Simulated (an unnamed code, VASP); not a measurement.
## Cu: VASP beside the unnamed code

Contents of POSCAR:

```
Cu
1.0
    1.4476911073     -1.4476911073     -1.3693140256
    1.4476911073      1.4476911073     -1.3693140256
    2.8953822146      0.0000000000      2.7386280511
Cu
2
Direct
    0.0825453967     -0.0741151424     -0.0840260744
    0.4174546033      0.5741151424      0.5840260744
```

INCAR.step1

```
ALGO = Normal
EDIFF = 1E-4
ENCUT = 520
GGA = PE
ISMEAR = 0
LASPH = True
LCHARG = False
LREAL = False
LWAVE = True
NBANDS = 18
NELM = 80
PREC = Accurate
SIGMA = 0.15
```

INCAR.step2

```
ALGO = Normal
EDIFF = 1E-6
ENCUT = 520
ISIF = 2
ISMEAR = 0
ISTART = 1
LASPH = True
LCHARG = False
LMIXTAU = True
LREAL = False
LWAVE = False
METAGGA = R2SCAN
NBANDS = 18
NELM = 80
PREC = Accurate
SIGMA = 0.15
```

The input KPOINTS:

```
k-points
0
Gamma
  14 14 8
```

Input for the unnamed code:

```yaml
crystal:
  lattice:
    - [1.4476911073, -1.4476911073, -1.3693140256]
    - [1.4476911073, 1.4476911073, -1.3693140256]
    - [2.8953822146, 0.0, 2.7386280511]
  atoms:
    - { symbol: Cu, position: [0.0825453967, -0.0741151424, -0.0840260744] }
    - { symbol: Cu, position: [0.4174546033, 0.5741151424, 0.5840260744] }
basis:
  ecutwfc: 500
kpoints:
  mp_grid: { grid: [14, 14, 8] }
hamiltonian:
  xc: r2scan
scf:
  occupations: { method: gaussian, width: 0.15 }
output:
  forces: true
  stress: true
  eigenvalues: true
```

Alike in both runs: task single point; functional r2SCAN; k mesh 14 × 14 × 8; occupations gaussian, width 0.15 eV; no spin polarisation.

|  | VASP | unnamed code |
| --- | --- | --- |
| version | VASP 6.6.1 | unnamed code |
| potentials or method | VASP PAW PBE potentials, release 64 (Cu) | scalar-relativistic, plane waves, PAW |
| plane-wave cutoff (eV) | 520 | 500 |
| valence electrons in the cell | 22 | 38 |

```tsv
	VASP	unnamed code	unnamed code less VASP
gap on the k mesh at the Fermi level (eV)	none	none	-
rms of the force components (eV/Å)	11.569	11.857	+0.2875
```

VASP's potentials were made for PBE, not for r2SCAN. Atom by atom the forces differ by 0.291 eV/Å (rms over components). A gap of «none» marks a metal or a gap that the smearing closes. VASP's potentials hold 22 valence electrons a cell and the unnamed code's 38, so a difference there can come from the potentials and not from the codes.

Cost of the runs:

|  | VASP | unnamed code |
| --- | --- | --- |
| wall time | not given | 45 s |
| run on | 1 core | 2 threads |
| processor | Intel Xeon 6975P-C (Granite Rapids) | Intel Xeon at 2.5 GHz (Skylake/Cascade Lake) |
| launch command | `mpirun -np 1 vasp_std > vasp.out` | `dft run input.yaml --threads 2 --pin off --max-ram 5120MiB --backend cpu --events-out ev --progress --plain --runs-dir out` |

Each time is that of a single run on a host shared with other jobs, which can slow it. A time includes anything else that the run computed. The unnamed code was a development build. These times show the scale of the cost.
